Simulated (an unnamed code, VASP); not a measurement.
# Si16O in VASP and in the unnamed code

```xyz
17
Lattice="0.0000 5.4300 5.4300 5.4300 0.0000 5.4300 5.4300 5.4300 0.0000" Properties=species:S:1:pos:R:3 pbc="T T T"
Si   -0.1619    0.3193    0.0227
Si    1.3678    1.3953    1.3850
Si    2.7144    2.6472   -0.0963
Si    4.2657    3.9530    1.1025
Si    2.6989    0.0788    2.7957
Si    3.8445    1.6253    4.1564
Si    5.4162    2.6913    2.7225
Si    6.7731    4.0688    4.0609
Si   -0.0245    2.7077    2.6952
Si    1.5295    4.0549    3.7527
Si    2.9464    5.3473    2.4304
Si    4.0782    6.7045    3.9925
Si    2.5253    2.9607    5.5411
Si    4.0636    4.1710    6.8506
Si    5.4369    5.4350    5.4254
Si    6.7976    6.7726    6.7985
O     6.1378    5.4628    9.4966
```

Alike in both runs: functional PBEsol; k mesh 2 × 2 × 2; occupations fermi-dirac, width 0.05 eV; collinear spin.

The unnamed code relaxed the structure, and its values are those at the end. VASP's run is a single point on that final structure, the one shown.

|  | VASP | unnamed code |
| --- | --- | --- |
| version | VASP 6.6.1 | unnamed code |
| potentials or method | VASP PAW PBE potentials, release 64 (Si, O) | scalar-relativistic, plane waves, PAW |
| plane-wave cutoff (eV) | 520 | 420 |
| valence electrons in the cell | 70 | 70 |

```csv
,VASP,unnamed code,unnamed code less VASP
rms of the force components (eV/Å),0.033,0.020,-0.0130
net moment per atom (μB),0.00,0.00,0.000
```

VASP's potentials were made for PBE, not for PBEsol, and the unnamed code warns of the same on its side. With one functional, cell and mesh, what is left measures potentials, basis and numerics. The unnamed code's warnings: seeded moment not kept.

The k mesh is coarse, so the values compare programs but aren't converged.

Run times:

|  | VASP | unnamed code |
| --- | --- | --- |
| wall time | not given | 138 s |
| run on | 1 core | 1 thread |
| processor | Intel Xeon 8259CL | Arm Neoverse V2 |
| launch command | `mpirun -np 1 vasp_std > vasp.out` | `dft run input.yaml --threads 1 --pin off --max-ram 3072MiB --backend cpu --events-out ev --progress --plain --runs-dir out` |

Each time is that of a single run on a shared host, so it is rough. The unnamed code's time covers its whole relaxation, of 12 steps. The unnamed code was a development build.
